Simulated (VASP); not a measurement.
The system is Zn2Cl.

```
Zn Cl
1.0
     3.71096    0.00000    0.00000
     0.00000    3.71096    0.00000
     0.00000    0.00000    4.55060
Zn Cl
2 1
Direct
  0.50000 0.50000 0.00000
  0.00000 0.00000 0.00000
  0.50000 0.50000 0.50000
```

The cell was generated, and may not be a known phase.

```yaml
Program: VASP 6.6.1
Task: relaxation of cell and atoms
Functional: PBE
Potentials_or_basis: VASP PAW PBE potentials, release 64 (Zn, Cl)
Cutoff: 500 eV
k_mesh: 5 × 5 × 4
Occupations: gaussian, width 0.2 eV
Spin: no spin polarisation
```

At the start: pressure 5.3 GPa; volume 20.89 Å³/atom.

Problem. Where does the relaxation end?

Solution. Over 5 steps the energy falls by 77.8 meV/atom and the volume is 22.41 Å³/atom (+7.3 %); space group P4/mmm (No. 123, to 0.1 Å) before and after.

The path:
| step | energy change (eV) | largest force (eV/Å) | pressure (GPa) | volume (Å³) |
| --- | --- | --- | --- | --- |
| 1 | 0.0000 | 0.0000 | 5.33 | 62.67 |
| 2 | -0.2236 | 0.0000 | -1.29 | 68.97 |
| 3 | -0.2297 | 0.0000 | -0.56 | 67.90 |
| 4 | -0.2297 | 0.0000 | -0.65 | 68.01 |
| 5 | -0.2334 | 0.0000 | -0.37 | 67.23 |

Final structure:
```
Zn Cl
1.0
     3.68975    0.00000    0.00000
     0.00000    3.68975    0.00000
     0.00000    0.00000    4.93856
Zn Cl
2 1
Direct
  0.50000 0.50000 0.00000
  0.00000 0.00000 0.00000
  0.50000 0.50000 0.50000
```

The PBE cell relaxation behind this (3 atoms in its input) took 92 s of wall time on one MPI rank of Intel Xeon (Emerald Rapids). The command was `mpirun -np 1 vasp_std > vasp.out`. The host was shared with other jobs, which can slow a run.
